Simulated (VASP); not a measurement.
# Pb (Fm-3m) in VASP: a series of runs

Pb is run at these levels: PBEsol; tasks: single point.

All numbers are computed with VASP 6.6.1; they aren't measurements. Logs are shortened: lines on timing, memory, paths and dates and some standing lists are left out, and cuts for length are marked.

## 1. The cell of the first run

The structure is cubic, space group Fm-3m (No. 225). Conventional cell: a = 4.735 Å, b = 4.735 Å, c = 4.735 Å, α = 90.00°, β = 90.00°, γ = 90.00°. Within 4.4 Å of Pb (site symmetry m-3m) lie 12 Pb at 3.35 Å.

## 2. Single point, PBEsol, non-collinear spin, zero start, spin-orbit coupling

The input, INCAR:

```
PREC     = Accurate       # precision mode
ENCUT    = 500            # plane-wave cutoff, eV
EDIFF    = 1E-6           # SCF threshold, eV
ISMEAR   = 0              # smearing method
SIGMA    = 0.1            # smearing width, eV
LREAL    = False          # projectors in reciprocal space
LASPH    = True           # aspherical terms in the spheres
NELM     = 200            # most SCF steps
ALGO     = Normal         # electronic algorithm
ISIF     = 2              # what is computed and relaxed
LWAVE    = False          # write WAVECAR
LCHARG   = False          # write CHGCAR
MAGMOM   = 0 0 0          # initial moments
LORBIT   = 11             # projections on sites
LSORBIT  = True           # spin-orbit coupling
GGA_COMPAT= False        
LORBMOM  = True         
GGA      = PS             # functional
NBANDS   = 25             # bands
```

The input, KPOINTS:

```
Automatic mesh
0
Gamma
  16 16 16
```

The input, POSCAR:

```
Pb
1.0
    0.0000000000      2.3674607278      2.3674607278
    2.3674607278      0.0000000000      2.3674607278
    2.3674607278      2.3674607278      0.0000000000
Pb
1
Direct
    0.0000000000      0.0000000000      0.0000000000
```

Potentials or basis: VASP PAW PBE potentials, release 64 (Pb_d).

Started as:

```
> cat potpaw_PBE.64/Pb_d/POTCAR > POTCAR
> mpirun -np 1 vasp_ncl > vasp.out
```

OUTCAR:

```text
PREC = Accurate
   ENCUT = 500
   EDIFF = 1E-6
   ISMEAR = 0
   LREAL = False
   LASPH = True
   NELM = 200
   ISIF = 2
   LORBIT = 11
   LSORBIT = True
   GGA = PS

 ion  position               nearest neighbor table
   1  0.000  0.000  0.000-

  LATTYP: Found a face centered cubic cell.
 ALAT       =     4.7349214556

  Lattice vectors:

 A1 = (   0.0000000000,   2.3674607278,   2.3674607278)
 A2 = (   2.3674607278,   0.0000000000,   2.3674607278)
 A3 = (   2.3674607278,   2.3674607278,   0.0000000000)

Analysis of symmetry for initial positions (statically):
=====================================================================
 Subroutine PRICEL returns:
 Original cell was already a primitive cell.

 Routine SETGRP: Setting up the symmetry group for a
 face centered cubic supercell.

 Subroutine GETGRP returns: Found 48 space group operations
 (whereof 48 operations were pure point group operations)
 out of a pool of 48 trial point group operations.

The static configuration has the point symmetry O_h .

Analysis of symmetry for dynamics (positions and initial velocities):
=====================================================================
 Subroutine PRICEL returns:
 Original cell was already a primitive cell.

 Routine SETGRP: Setting up the symmetry group for a
 face centered cubic supercell.

 Subroutine GETGRP returns: Found 48 space group operations
 (whereof 48 operations were pure point group operations)
 out of a pool of 48 trial point group operations.

The dynamic configuration has the point symmetry O_h .

Analysis of structural, dynamic, and magnetic symmetry:
=====================================================================
 Subroutine PRICEL returns:
 Original cell was already a primitive cell.

 Routine SETGRP: Setting up the symmetry group for a
 face centered cubic supercell.

 Subroutine GETGRP returns: Found 48 space group operations
 (whereof 48 operations were pure point group operations)
 out of a pool of 48 trial point group operations.

The overall configuration has the point symmetry O_h .

 Subroutine INISYM returns: Found 48 space group operations
 (whereof 48 operations are pure point group operations),
 and found     1 'primitive' translations

----------------------------------------------------------------------------------------

                                     Primitive cell

  volume of cell :      26.5386

  direct lattice vectors                    reciprocal lattice vectors
     0.000000000  2.367460728  2.367460728    -0.211196745  0.211196745  0.211196745
     2.367460728  0.000000000  2.367460728     0.211196745 -0.211196745  0.211196745
     2.367460728  2.367460728  0.000000000     0.211196745  0.211196745 -0.211196745

  length of vectors
     3.348095070  3.348095070  3.348095070     0.365803493  0.365803493  0.365803493

  position of ions in fractional coordinates (direct lattice)
     0.000000000  0.000000000  0.000000000

  ion indices of the primitive-cell ions
   primitive index   ion index
                 1           1

----------------------------------------------------------------------------------------

 KPOINTS: Automatic mesh

Automatic generation of k-mesh.
 Grid dimensions read from file:
 generate k-points for:   16   16   16

 Generating k-lattice:

  Cartesian coordinates                     Fractional coordinates (reciprocal lattice)
    -0.013199797  0.013199797  0.013199797     0.062500000  0.000000000  0.000000000
     0.013199797 -0.013199797  0.013199797     0.000000000  0.062500000  0.000000000
     0.013199797  0.013199797 -0.013199797     0.000000000  0.000000000  0.062500000

  Length of vectors
     0.022862718  0.022862718  0.022862718

[... 44 lines left out ...]
   PREC   = accura    normal or accurate (medium, high low for compatibility)
   ISTART =      0    job   : 0-new  1-cont  2-samecut
   ICHARG =      2    charge: 1-file 2-atom 10-const
   ISPIN  =      1    spin polarized calculation?
   LNONCOLLINEAR =      T non collinear calculations
   LSORBIT =      T    spin-orbit coupling
   LASPH  =      T    aspherical Exc in radial PAW
   ENCUT  =  500.0 eV  36.75 Ry    6.06 a.u.   6.10  6.10  6.10*2*pi/ulx,y,z
   NELM   =    200;   NELMIN=  2; NELMDL= -5     # of ELM steps
   EDIFF  = 0.1E-05   stopping-criterion for ELM
   LREAL  =      F    real-space projection
   EDIFFG = 0.1E-04   stopping-criterion for IOM
   NSW    =      0    number of steps for IOM
   IBRION =     -1    ionic relax: 0-MD 1-quasi-New 2-CG
   NFREE  =      0    steps in history (QN), initial steepest desc. (CG)
   ISIF   =      2    stress and relaxation
   ISYM   =      2    0-nonsym 1-usesym 2-fastsym
   POTIM  = 0.5000    time-step for ionic-motion
   TEBEG  =    0.0;   TEEND  =   0.0 temperature during run
   PSTRESS=    0.0 pullay stress
   NELECT =      14.0000    total number of electrons
   NUPDOWN=      -1.0000    fix difference up-down
   EMIN   =  10.00;   EMAX   =-10.00  energy-range for DOS
   EFERMI =   0.00;   METHOD = LEGACY
   ISMEAR =     0;   SIGMA  =   0.10  broadening in eV -4-tet -1-fermi 0-gaus
   EFERMI_NEDOS =   21; number of points for ismear=-14 and -15
   IALGO  =     38    algorithm
   IMIX   =      4    mixing-type and parameters
     AMIX     =   0.40;   BMIX     =  1.00
     AMIX_MAG =   1.60;   BMIX_MAG =  1.00
  volume/ion in A,a.u.               =      26.54       179.09
  Fermi-wavevector in a.u.,A,eV,Ry     =   1.322791  2.499713 23.807166  1.749777
  Thomas-Fermi vector in A             =   2.452447
   LORBIT       =     11    0 simple, 1 ext, 2 COOP (PROOUT), +10 PAW based schemes
   GGA     = PS    functional components
   LHFCALC =     F    Hartree Fock is set to
   AEXX    =    0.0000 exact exchange contribution
   IVDW    =     0    specifies the selected vdW correction
   LEPSILON=     F    determine dielectric tensor
   LRPA    =     F    only Hartree local field effects (RPA)
 Gauss-broadening in eV      SIGMA  =   0.10
  energy-cutoff  :      500.00
  volume of cell :       26.54
 maximum number of plane-waves:      1384
   NGX = 13   NGY = 13   NGZ = 13

 number of electron      14.0000006 magnetization      -0.0000000     -0.0000000     -0.0000000

 number of electron      14.0000006 magnetization       0.0000000      0.0000000      0.0000000

 Free energy of the ion-electron system (eV)
  ---------------------------------------------------
  ext. energy  EPLUGINS =         0.00000000
  ---------------------------------------------------
  free energy    TOTEN  =        -4.46748295 eV

  energy without entropy =       -4.46570717  energy(sigma->0) =       -4.46659506

 E-fermi :   8.6991     XC(G=0): -10.9854

 val. band max:        8.6580288755   @ k =  -0.4375   0.3750   0.1875
 cond. band min:       8.7540150352   @ k =  -0.3125   0.3125   0.1250
 fundamental gap:      0.0959861598
 Fermi energy:         8.6990833994

 k-point     1 :       0.0000    0.0000    0.0000
  band No.  band energies     occupation
      1      -9.8132      1.00000
      2      -9.8132      1.00000
      3      -9.8132      1.00000
      4      -9.8132      1.00000
      5      -7.3771      1.00000
      6      -7.3771      1.00000
[... 661 lines left out ...]
     24      22.2918      0.00000
     25      22.9853      0.00000

 [... further k-points ...]

------------------------ aborting loop because EDIFF is reached ----------------------------------------

  FORCE on cell =-STRESS in cart. coord.  units (eV):
  Direction    XX          YY          ZZ          XY          YZ          ZX
  --------------------------------------------------------------------------------------
  -------------------------------------------------------------------------------------
  Total        1.2267267      1.2267267      1.2267267      0.0000000      0.0000000      0.0000000
  in kB       74.0593796     74.0593796     74.0593796      0.0000000      0.0000000      0.0000000
  external PRESSURE =      74.0593796 kB  Pullay stress =       0.0000000 kB

 VOLUME and BASIS-vectors are now :
 -----------------------------------------------------------------------------
  energy-cutoff  :      500.00
  volume of cell :       26.54
      direct lattice vectors                 reciprocal lattice vectors
     0.000000000  2.367460728  2.367460728    -0.211196745  0.211196745  0.211196745
     2.367460728  0.000000000  2.367460728     0.211196745 -0.211196745  0.211196745
     2.367460728  2.367460728  0.000000000     0.211196745  0.211196745 -0.211196745

 POSITION                                       TOTAL-FORCE (eV/Angst)
 -----------------------------------------------------------------------------------
      0.00000      0.00000      0.00000        -0.000000      0.000000     -0.000000
 -----------------------------------------------------------------------------------
    total drift:                                0.000000      0.000000      0.000000

  FREE ENERGIE OF THE ION-ELECTRON SYSTEM (eV)
  ---------------------------------------------------
  free  energy   TOTEN  =        -4.4674829461 eV

  energy  without entropy=       -4.4657071749  energy(sigma->0) =       -4.46659506

 orbital moment (x)

 # of ion     p       d       tot
 ----------------------------------------
  1         0.000  -0.000  -0.000
 ----------------------------------------
            0.000  -0.000  -0.000

 orbital moment (y)

 # of ion     p       d       tot
 ----------------------------------------
  1         0.000   0.000   0.000
 ----------------------------------------
            0.000   0.000   0.000

 orbital moment (z)

 # of ion     p       d       tot
 ----------------------------------------
  1         0.000  -0.000   0.000
 ----------------------------------------
            0.000  -0.000   0.000

 Spin-Orbit-Coupling matrix elements

 Ion:    1  E_soc:     -1.1312985
 l=   1
     0.0000000    -0.1206076    -0.1206076
    -0.1206076     0.0000000    -0.1206076
    -0.1206076    -0.1206076     0.0000000
 l=   2
     0.0000000    -0.0137115     0.0000000    -0.0137115    -0.0542306
    -0.0137115     0.0000000    -0.0406730    -0.0137115    -0.0135577
     0.0000000    -0.0406730     0.0000000    -0.0406730     0.0000000
    -0.0137115    -0.0137115    -0.0406730     0.0000000    -0.0135577
    -0.0542306    -0.0135577     0.0000000    -0.0135577     0.0000000
 l=   3
     0.0000000     0.0000000     0.0000000     0.0000000     0.0000000     0.0000000     0.0000000
     0.0000000     0.0000000     0.0000000     0.0000000     0.0000000     0.0000000     0.0000000
     0.0000000     0.0000000     0.0000000     0.0000000     0.0000000     0.0000000     0.0000000
     0.0000000     0.0000000     0.0000000     0.0000000     0.0000000     0.0000000     0.0000000
     0.0000000     0.0000000     0.0000000     0.0000000     0.0000000     0.0000000     0.0000000
     0.0000000     0.0000000     0.0000000     0.0000000     0.0000000     0.0000000     0.0000000
     0.0000000     0.0000000     0.0000000     0.0000000     0.0000000     0.0000000     0.0000000

 total charge

# of ion       s       p       d       tot
------------------------------------------
    1        1.388   0.825   9.817  12.030

 magnetization (x)

# of ion       s       p       d       tot
------------------------------------------
    1        0.000  -0.000   0.000  -0.000

 magnetization (y)

# of ion       s       p       d       tot
------------------------------------------
    1       -0.000   0.000  -0.000  -0.000

 magnetization (z)

# of ion       s       p       d       tot
------------------------------------------
    1        0.000  -0.000  -0.000  -0.000
```

It took 89 s on 1 thread of Oxide Virtual Turin-like, shared host; peak memory 0.25 GiB.

What came out:

```yaml
Free_energy: -4.4675 eV
Pressure: 7.4 GPa
Net_moment: 0.00 μB per cell
Valence_electrons_inside_the_program's_atomic_spheres: Pb 12.03
```

Moments on the atoms (μB; x, y, z):
```
Pb  0.00 0.00 0.00
```

Caveat: the cell stands under pressure; the PAW data sets were made with another functional, which shifts forces and pressure a little.

## 3. Single point, PBEsol, non-collinear spin, zero start, spin-orbit coupling

This run uses another cell than the first one, of 28.25 Å³/atom.

The input, INCAR:

```
PREC = Accurate
ENCUT = 500
EDIFF = 1E-6
ISMEAR = 0
SIGMA = 0.1
LREAL = F
LASPH = T
NELM = 200
ALGO = Normal
ISIF = 2
LWAVE = F
LCHARG = F
LNONCOLLINEAR = T
MAGMOM = 0 0 0
LORBIT = 11
LSORBIT = T
GGA_COMPAT = F
LORBMOM = T
GGA = PS
NBANDS = 25
```

The input, KPOINTS:

```
regular mesh
0
Gamma
  16 16 16
```

The input, POSCAR:

```
Pb
1.0
    0.0000000000      2.4173976584      2.4173976584
    2.4173976584      0.0000000000      2.4173976584
    2.4173976584      2.4173976584      0.0000000000
Pb
1
Direct
    0.0000000000      0.0000000000      0.0000000000
```

Potentials or basis: VASP PAW PBE potentials, release 64 (Pb_d).

Started as:

```
> cat potpaw_PBE.64/Pb_d/POTCAR > POTCAR
> mpirun -np 1 vasp_ncl > vasp.out
```

Wall time 2.1 min (1 thread of Oxide Virtual Turin-like, shared host); peak memory 0.29 GiB.

It converged, with:

```
Free energy                                           : -4.5243 eV
Pressure                                              : 2.9 GPa
Net moment                                            : 0.00 μB per cell
Valence electrons inside the program's atomic spheres : Pb 11.99
```

Moments on the atoms (μB; x, y, z):
```
Pb  0.00 0.00 0.00
```

Caveat: the PAW data sets were made with another functional, which shifts forces and pressure a little.
